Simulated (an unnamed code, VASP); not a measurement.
# One calculation of Si4N, two programs

File INCAR:

```
SYSTEM = Si4N
PREC = Accurate ; ENCUT = 520
EDIFF = 1E-6 ; ISMEAR = 0
SIGMA = 0.05 ; LREAL = .False.
LASPH = .True. ; NELM = 150
ALGO = Normal ; ISIF = 2
LWAVE = .False. ; LCHARG = .False.
ISPIN = 2 ; MAGMOM = 0 0 0 0 3
LORBIT = 11 ; LDIPOL = .True.
IDIPOL = 3 ; DIPOL = 0.5 0.5 0.327
GGA = PE ; IVDW = 12
NBANDS = 22
```

File KPOINTS:

```
regular mesh
0
Gamma
  7 7 1
  0 0 0
```

POSCAR

```
Si4N
1.0
    3.8333442755      0.0000000000      0.0000000000
    0.0000000000      3.8333442755      0.0000000000
    0.0000000000      0.0000000000     21.1034818114
Si N
4 1
Direct
    0.0000000000      0.5000000000      0.1895421825
    0.0000000000      0.0000000000      0.2537634269
    0.5000000000      0.0000000000      0.3207061922
    0.5000000000      0.5000000000      0.3839879070
    1.0000000000      0.6250000000      0.4882361074
```

Input for the unnamed code:

```yaml
crystal:
  lattice:
    - [3.8333442755, 0.0, 0.0]
    - [0.0, 3.8333442755, 0.0]
    - [0.0, 0.0, 21.1034818114]
  atoms:
    - { symbol: Si, position: [0.0, 0.5, 0.1895421825] }
    - { symbol: Si, position: [0.0, 0.0, 0.2537634269] }
    - { symbol: Si, position: [0.5, 0.0, 0.3207061922] }
    - { symbol: Si, position: [0.5, 0.5, 0.383987907] }
    - { symbol: "N", position: [1.0, 0.625, 0.4882361074], spin: 3.0 }
basis:
  ecutwfc: 420
kpoints:
  mp_grid: { grid: [7, 7, 1] }
hamiltonian:
  xc: pbe
  pseudopotentials: { kind: paw, paw: { folder: soft_1 } }
  dispersion: d3bj
scf:
  occupations: { method: gaussian, width: 0.05 }
output:
  forces: true
  eigenvalues: true
  populations: true
  write_density: true
  write_potential: true
  elf: true
  volumetric_format: npy
magnetization:
  spin_polarized: true
efield:
  axis: 3
  dipole_correction: true
  ramp_width: 0.04
```

Alike in both runs: task single point; functional PBE; dispersion D3(BJ); k mesh 7 × 7 × 1; occupations gaussian, width 0.05 eV; collinear spin.

```csv
,VASP,unnamed code
version,VASP 6.6.1,unnamed code
potentials or method,"VASP PAW PBE potentials, release 64 (Si, N)","scalar-relativistic, plane waves, PAW"
plane-wave cutoff (eV),520,420
valence electrons in the cell,21,21
```

The unnamed code gave:

| Item | Value |
| --- | --- |
| gap on the k mesh at the Fermi level (eV) | none |
| rms of the force components (eV/Å) | 0.448 |
| net moment per atom (μB) | 0.39 |
| size of the moment on the site where the two differ most (μB) | 2.26 |

Q: Which values does VASP return?

A: gap on the k mesh at the Fermi level (eV): none; rms of the force components (eV/Å): 0.447; net moment per atom (μB): 0.39; size of the moment on the site where the two differ most (μB): 1.62.

Site moments also hang on the region over which each program counts them. Atom by atom the forces differ by 0.002 eV/Å (rms over components). A gap of «none» marks a metal or a gap that the smearing closes. The unnamed code's warnings: xc potential rough in thin density.

Run times:

|  | unnamed code | VASP |
| --- | --- | --- |
| wall time | 27 s | not given |
| run on | 1 thread | 1 core |
| processor | Arm Neoverse V2 | Intel Xeon 8259CL |
| launch command | `dft run input.yaml --threads 1 --pin off --max-ram 3072MiB --backend cpu --events-out ev --progress --plain --runs-dir out` | `mpirun -np 1 vasp_std > vasp.out` |

Each run was timed once on a host shared with other jobs, which can slow it. A time includes anything else that the run computed. The unnamed code was a development build.
